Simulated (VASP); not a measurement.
Wanted: the native input for a VASP 6.6.1 run.

* Task: single point
* Functional: PBE
* Potentials or basis: VASP PAW PBE potentials, release 64 (Mg, Sn_d, O)
* Cutoff: 520 eV
* k mesh: 6 × 6 × 4
* Occupations: gaussian, width 0.1 eV
* Spin: no spin polarisation
* Dipole correction: no
* Further INCAR settings: ALGO = Normal; EDIFF = 1e-07; NBANDS = 33

The structure of MgSn2O3 lies in POSCAR:

```
MgSn2O3
1.0
    5.1742450700      0.0000000000      0.0000000000
   -2.5871225400      4.4810276800      0.0000000000
    0.0000000000      0.0000000000      4.2070246100
Mg Sn O
1 2 3
Direct
    0.0000000000      0.0000000000      0.0000000000
    0.3333333300      0.6666666700      0.0000000000
    0.6666666700      0.3333333300      0.0000000000
    0.5000000000      0.0000000000      0.5000000000
    0.0000000000      0.5000000000      0.5000000000
    0.5000000000      0.5000000000      0.5000000000
```

The cell was generated, and may not be a known phase.

The input as run:

INCAR

```
ALGO = Normal
EDIFF = 1E-7
ENCUT = 520
GGA = PE
ISIF = 2
ISMEAR = 0
LASPH = True
LCHARG = False
LREAL = False
LWAVE = False
NBANDS = 33
NELM = 80
PREC = Accurate
SIGMA = 0.1
```

KPOINTS

```
k-points
0
Gamma
  6 6 4
```

Potentials or basis: VASP PAW PBE potentials, release 64 (Mg, Sn_d, O).

Run with:

```console
$ cat potpaw_PBE.64/Mg/POTCAR potpaw_PBE.64/Sn_d/POTCAR potpaw_PBE.64/O/POTCAR > POTCAR
$ mpirun -np 1 vasp_std > vasp.out
```

Results of the run:

```json
{"Pressure": "-1.2 GPa", "Band gap on the k mesh": "zero (bands 24 and 25 overlap by 0.77 eV)"}
```

Caveat: the k points lie up to 0.37 Å⁻¹ apart, too coarse for converged energies and pressures of a metal; semilocal functionals underestimate gaps, and a narrow one can read as zero; spin-orbit coupling is left out, which moves the levels of the heavy elements.

It took 37 s on 1 thread of Intel(R) Xeon(R) 6975P-C (Granite Rapids), on a shared host, peak memory 0.24 GiB.
